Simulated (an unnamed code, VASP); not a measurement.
## BeS in VASP and in the unnamed code

Contents of INCAR:

```
PREC = Accurate ; ENCUT = 600
EDIFF = 1E-7 ; ISMEAR = -1
SIGMA = 0.08 ; LREAL = F
LASPH = T ; NELM = 120
ALGO = Normal ; ISIF = 3
LWAVE = F ; LCHARG = F
GGA = CA ; IBRION = 2
NSW = 60 ; EDIFFG = -0.005
GGA_COMPAT = F ; NELMIN = 4
```

The input KPOINTS:

```
regular mesh
0
Gamma
  17 17 17
```

File POSCAR:

```
BeS
1.0
    0.0000000000      2.1544346900      2.1544346900
    2.1544346900      0.0000000000      2.1544346900
    2.1544346900      2.1544346900      0.0000000000
Be S
1 1
Direct
    0.0000000000      0.0000000000      0.0000000000
    0.5000000000      0.5000000000      0.5000000000
```

Input for the unnamed code:

```yaml
crystal:
  lattice:
    - [0.0, 2.15443469, 2.15443469]
    - [2.15443469, 0.0, 2.15443469]
    - [2.15443469, 2.15443469, 0.0]
  atoms:
    - { symbol: Be, position: [0.0, 0.0, 0.0] }
    - { symbol: S, position: [0.5, 0.5, 0.5] }
kpoints:
  mp_grid: { grid: [17, 17, 17] }
scf:
  occupations: { method: fermi_dirac, width: 0.08 }
hamiltonian:
  xc: lda
  pseudopotentials: { kind: paw }
output:
  forces: true
  stress: true
  write_density: true
  write_potential: true
  elf: true
  volumetric_format: npy
relax:
  f_tol: 0.005
  max_steps: 40
  cell: {}
```

Alike in both runs: task relaxation of cell and atoms; functional LDA; k mesh 17 × 17 × 17; occupations fermi-dirac, width 0.08 eV; no spin polarisation.

```csv
,VASP,unnamed code
version,VASP 6.6.1,unnamed code
potentials or method,"VASP PAW LDA potentials, release 64 (Be, S)","PAW with the unnamed code's default frozen-core files, scalar-relativistic"
plane-wave cutoff (eV),600,420
valence electrons in the cell,8,8
```

```tsv
	VASP	unnamed code	unnamed code less VASP
relaxed volume (Å³/atom)	11.82	11.82	0.000
relaxed cell length with the largest relative difference (Å)	3.221	3.221	0.0000
```

LDA's correlation is that of Perdew and Zunger in VASP and of Perdew and Wang (1992) in the unnamed code.

Noted on VASP's run: the volume moved by over 15 %.

Cost of the runs:

- unnamed code: 15 s of wall time on 1 thread of an Arm Neoverse V1, started by `dft run input.yaml --threads 1 --pin off --max-ram 2048MiB --backend cpu --events-out ev --progress --plain --runs-dir out`.

Each time is that of a single run on a shared host, so it is rough. The unnamed code's time covers its whole relaxation, of 8 steps. The unnamed code was a development build. These times show the scale of the cost.
